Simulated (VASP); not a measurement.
A run of VASP 6.6.1:

INCAR

```
ALGO     = Normal         # electronic algorithm
EDIFF    = 1E-7           # SCF threshold, eV
EDIFFG   = -0.02          # ionic threshold
ENCUT    = 500            # plane-wave cutoff, eV
GGA      = PE             # functional
GGA_COMPAT= F            
IBRION   = 2              # ionic algorithm
ISIF     = 8              # what is computed and relaxed
ISMEAR   = 1              # smearing method
LASPH    = T              # aspherical terms in the spheres
LCHARG   = F              # write CHGCAR
LREAL    = F              # projectors in reciprocal space
LWAVE    = F              # write WAVECAR
NELM     = 120            # most SCF steps
NELMIN   = 4            
NSW      = 80             # ionic steps
PREC     = Accurate       # precision mode
SIGMA    = 0.05           # smearing width, eV
```

The input KPOINTS:

```
k-points
0
Gamma
  4 4 4
```

POSCAR

```
Rb
1.0
    5.6000000000      0.0000000000      0.0000000000
    0.0000000000      5.6000000000      0.0000000000
    0.0000000000      0.0000000000      5.6000000000
Rb
2
Direct
    0.0000000000      0.0000000000      0.0000000000
    0.5000000000      0.5000000000      0.5000000000
```

Potentials or basis: VASP PAW PBE potentials, release 64 (Rb_sv).

Launch:

```bash
$ cat potpaw_PBE.64/Rb_sv/POTCAR > POTCAR
$ mpirun -np 1 vasp_std > vasp.out
```

Hardware: 1 thread of Intel(R) Xeon(R) Processor (Emerald Rapids), with other jobs on the host.

Question: Estimate the wall time of this run.

Answer: Wall time 67 s on 1 thread of Intel(R) Xeon(R) Processor (Emerald Rapids) (shared host), peak memory 0.25 GiB. Counts: scf iterations 31, k points 10, ion steps 3.
